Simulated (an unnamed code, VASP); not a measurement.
TiB in VASP and in the unnamed code

The input INCAR:

```
PREC = Accurate
ENCUT = 500
EDIFF = 1E-6
ISMEAR = 0
SIGMA = 0.15
LREAL = False
LASPH = True
NELM = 120
ALGO = Normal
ISIF = 2
LWAVE = False
LCHARG = False
GGA = PS
NBANDS = 14
GGA_COMPAT = False
```

File KPOINTS:

```
regular mesh
0
Gamma
  20 20 20
```

POSCAR

```
TiB
1.0
    0.0000000000      2.1010000000      2.1010000000
    2.1010000000      0.0000000000      2.1010000000
    2.1010000000      2.1010000000      0.0000000000
Ti B
1 1
Direct
    0.7500000000      0.7500000000      0.7500000000
   -0.0042069656      0.0000000000      0.0000000000
```

Input for the unnamed code:

```yaml
crystal:
  lattice:
    - [0.0, 2.101, 2.101]
    - [2.101, 0.0, 2.101]
    - [2.101, 2.101, 0.0]
  atoms:
    - { symbol: Ti, position: [0.75, 0.75, 0.75] }
    - { symbol: B, position: [-0.0042069656, 0.0, 0.0] }
basis:
  ecutwfc: 420
kpoints:
  mp_grid: { grid: [20, 20, 20] }
hamiltonian:
  xc: pbesol
scf:
  occupations: { method: gaussian, width: 0.15 }
output:
  forces: true
  stress: true
  eigenvalues: true
```

Change from the starting cell: all B atoms moved +0.013 Å, as atom 2 towards its neighbour atom 2 (B) at 2.971 Å.

Alike in both runs: task single point; functional PBEsol; k mesh 20 × 20 × 20; occupations gaussian, width 0.15 eV; no spin polarisation.

|  | VASP | unnamed code |
| --- | --- | --- |
| version | VASP 6.6.1 | unnamed code |
| potentials or method | VASP PAW PBE potentials, release 64 (Ti_sv, B) | scalar-relativistic, plane waves, PAW |
| plane-wave cutoff (eV) | 500 | 420 |
| valence electrons in the cell | 15 | 15 |

|  | VASP | unnamed code | unnamed code less VASP |
| --- | --- | --- | --- |
| gap on the k mesh at the Fermi level (eV) | none | none | - |
| rms of the force components (eV/Å) | 0.156 | 0.155 | -0.0019 |

VASP's potentials were made for PBE, not for PBEsol. Atom by atom the forces differ by 0.002 eV/Å (rms over components). A gap of «none» marks a metal or a gap that the smearing closes. The functional is the same, so the differences come from potentials, cutoffs and numerics.

How long it took:

|  | VASP | unnamed code |
| --- | --- | --- |
| wall time | not given | 80 s |
| run on | 1 core | 1 thread |
| processor | virtual AMD Turin | Arm Neoverse N1 |
| launch command | `mpirun -np 1 vasp_std > vasp.out` | `dft run input.yaml --threads 1 --pin off --max-ram 2560MiB --backend cpu --events-out ev --progress --plain --runs-dir out` |

Each run was timed once on a host shared with other jobs, which can slow it. A time includes anything else that the run computed. The unnamed code was a development build.
